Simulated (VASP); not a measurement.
Crystal: I.

```
CELL_PARAMETERS angstrom
0.00000 3.49500 3.49500
3.49500 0.00000 3.49500
3.49500 3.49500 0.00000
ATOMIC_POSITIONS crystal
I 0.00000 0.00000 0.00000
I 0.25000 0.25000 0.25000
```

```yaml
Program: VASP 6.6.1
Task: relaxation of cell and atoms
Functional: PBE
Potentials_or_basis: VASP PAW PBE potentials, release 64 (I)
Cutoff: 500 eV
k_mesh: 6 × 6 × 6
Occupations: gaussian, width 0.02 eV
Spin: no spin polarisation
```

At the start: pressure 8.9 GPa; volume 42.69 Å³/atom.

Task: Where does the relaxation end?

Result: Over 4 steps the energy falls by 351.4 meV/atom and the volume is 60.03 Å³/atom (+40.6 %); space group Fd-3m (No. 227, to 0.1 Å) before and after.

Step by step:
```
step  energy change (eV)  largest force (eV/Å)  pressure (GPa)  volume (Å³)
   1              0.0000                0.0000            8.94        85.38
   2             -0.7018                0.0000            0.18       118.32
   3             -0.7027                0.0000           -0.07       120.86
   4             -0.7028                0.0000            0.01       120.07
```

Final structure:
```
I
1.0
     0.00000    3.91562    3.91562
     3.91562    0.00000    3.91562
     3.91562    3.91562    0.00000
I
2
Direct
  0.00000 0.00000 0.00000
  0.25000 0.25000 0.25000
```

Caveat: the volume moved by over 15 % at a fixed basis, so the end points are rough.

Timing: the PBE cell relaxation behind this (2 atoms in its input) needed 38 s (wall time) on one MPI rank of Intel Xeon Platinum 8488C (Sapphire Rapids). The command was `mpirun -np 1 vasp_std > vasp.out`. The host was shared with other jobs, which can slow a run.
